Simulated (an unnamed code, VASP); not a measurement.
## AgPt3: VASP beside the unnamed code

```
CELL_PARAMETERS angstrom
3.91296 0.00000 0.00000
0.00000 3.91296 0.00000
0.00000 0.00000 3.91296
ATOMIC_POSITIONS crystal
Ag 0.00000 0.00000 0.00000
Pt 0.00000 0.50000 0.50000
Pt 0.50000 0.00000 0.50000
Pt 0.50000 0.50000 0.00000
```

Change from the starting cell: volume scaled by 1.01, PAW files.

Alike in both runs: task electric field gradients; functional LDA; k mesh 9 × 9 × 9; occupations fermi-dirac, width 0.08 eV; no spin polarisation.

|  | VASP | unnamed code |
| --- | --- | --- |
| version | VASP 6.6.1 | unnamed code |
| potentials or method | VASP PAW LDA potentials, release 64 (Ag_sv_GW, Pt_sv_GW) | PAW with the unnamed code's default frozen-core files, scalar-relativistic |
| plane-wave cutoff (eV) | 470 | 420 |
| valence electrons in the cell | 73 | 73 |

|  | VASP | unnamed code | unnamed code less VASP |
| --- | --- | --- | --- |
| size of Vzz on the site where it differs most (V/Å²) | 19.7 | 10.9 | -8.82 |

LDA's correlation is that of Perdew and Zunger in VASP and of Perdew and Wang (1992) in the unnamed code.

Neither program's run includes spin-orbit coupling.

Cost of the runs:

- unnamed code: 5.9 s of wall time on 1 thread of an AMD EPYC 7R43 (Zen 3), started by `dft run input.yaml --threads 1 --pin off --max-ram 4096MiB --backend cpu --events-out ev --progress --plain --runs-dir out`.

Each time is that of a single run on a shared host, so it is rough. A run may also have computed things that aren't shown. The unnamed code was a development build.
